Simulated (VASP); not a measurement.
Crystal: Cd.

```
Cd
1.0
     2.67357    0.00000    0.00000
    -1.33679    2.31538    0.00000
     0.00000    0.00000    4.36637
Cd
2
Cartesian
  0.0000 1.5436 1.0916
  1.3368 0.7718 3.2748
```

```yaml
Program: VASP 6.6.1
Task: relaxation of cell and atoms
Functional: PBEsol
Potentials_or_basis: VASP PAW PBE potentials, release 64 (Cd)
Cutoff: 600 eV
k_mesh: 12 × 12 × 4
Occupations: gaussian, width 0.1 eV
Spin: no spin polarisation
```

At the start: pressure 89.8 GPa; volume 13.51 Å³/atom.

Where does the relaxation end?

Over 8 steps the energy falls by 1281.0 meV/atom and the volume is 20.71 Å³/atom (+53.2 %); space group P6_3/mmc (No. 194, to 0.1 Å) before and after.

Step by step:
| step | energy change (eV) | largest force (eV/Å) | pressure (GPa) | volume (Å³) |
| --- | --- | --- | --- | --- |
| 1 | 0.0000 | 0.0000 | 89.83 | 27.03 |
| 2 | -1.4935 | 0.0000 | -5.50 | 68.82 |
| 3 | -2.5411 | 0.0000 | -1.22 | 42.29 |
| 4 | -2.5433 | 0.0000 | -0.70 | 41.93 |
| 5 | -2.5443 | 0.0000 | 0.01 | 41.45 |
| 6 | -2.5469 | 0.0000 | 0.02 | 41.45 |
| 7 | -2.5560 | 0.0000 | 0.02 | 41.46 |
| 8 | -2.5619 | 0.0000 | 0.32 | 41.41 |

Final structure:
```xyz
2
Lattice="2.9986 0.0000 0.0000 -1.4993 2.5968 0.0000 0.0000 0.0000 5.3185" Properties=species:S:1:pos:R:3 pbc="T T T"
Cd    0.0000    1.7312    1.3296
Cd    1.4993    0.8656    3.9889
```

Caveat: the volume moved by over 15 % at a fixed basis, so the end points are rough; the PAW data sets were made with another functional, which shifts forces and pressure a little.

Cost: the PBEsol cell relaxation behind this (2 atoms in its input) needed 69 s of wall time on one MPI rank of Intel Xeon 6975P-C (Granite Rapids). The command was `mpirun -np 1 vasp_std > vasp.out`. The host was shared with other jobs.
